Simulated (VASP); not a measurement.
Wanted: the native input for a VASP 6.6.1 run.

* Task: single point
* Functional: PBE
* Potentials or basis: VASP PAW PBE potentials, release 64 (Ge_d)
* Cutoff: 410 eV
* k mesh: 12 × 12 × 1
* Occupations: gaussian, width 0.03 eV
* Spin: no spin polarisation
* Dipole correction: yes
* Further INCAR settings: ALGO = Normal; EDIFF = 1e-06; NBANDS = 21; NELMDL = -8

The structure of Ge lies in POSCAR:

```
Ge
1.0
    4.0436245606      0.0000000000      0.0000000000
   -2.0218122803      3.5018815929      0.0000000000
    0.0000000000      0.0000000000     25.1599999975
Ge
2
Direct
    0.3333333333      0.6666666667      0.2782496588
    0.6666666667      0.3333333333      0.3052161600
```

One way to write it, as run:

INCAR

```
SYSTEM = Ge
  ALGO = Normal
  DIPOL = 0.5 0.5 0.292
  EDIFF = 1E-6
  ENCUT = 410
  GGA = PE
  GGA_COMPAT = .False.
  IDIPOL = 3
  ISIF = 2
  ISMEAR = 0
  LASPH = .True.
  LCHARG = .True.
  LDIPOL = .True.
  LELF = .True.
  LREAL = .False.
  LVACPOTAV = .True.
  LVHAR = .True.
  LWAVE = .False.
  NBANDS = 21
  NELM = 120
  NELMDL = -8
  PREC = Accurate
  SIGMA = 0.03
```

KPOINTS

```
k-points
0
Gamma
  12 12 1
  0 0 0
```

Potentials or basis: VASP PAW PBE potentials, release 64 (Ge_d).

Command:

```console
$ cat potpaw_PBE.64/Ge_d/POTCAR > POTCAR
$ mpirun -np 1 vasp_std > vasp.out
```

Results of the run:

The band gap on the k mesh is zero (filled and empty bands touch).

Run time: 2.9 min on 1 thread of Intel(R) Xeon(R) Processor (Emerald Rapids) (shared host), peak memory 0.37 GiB.
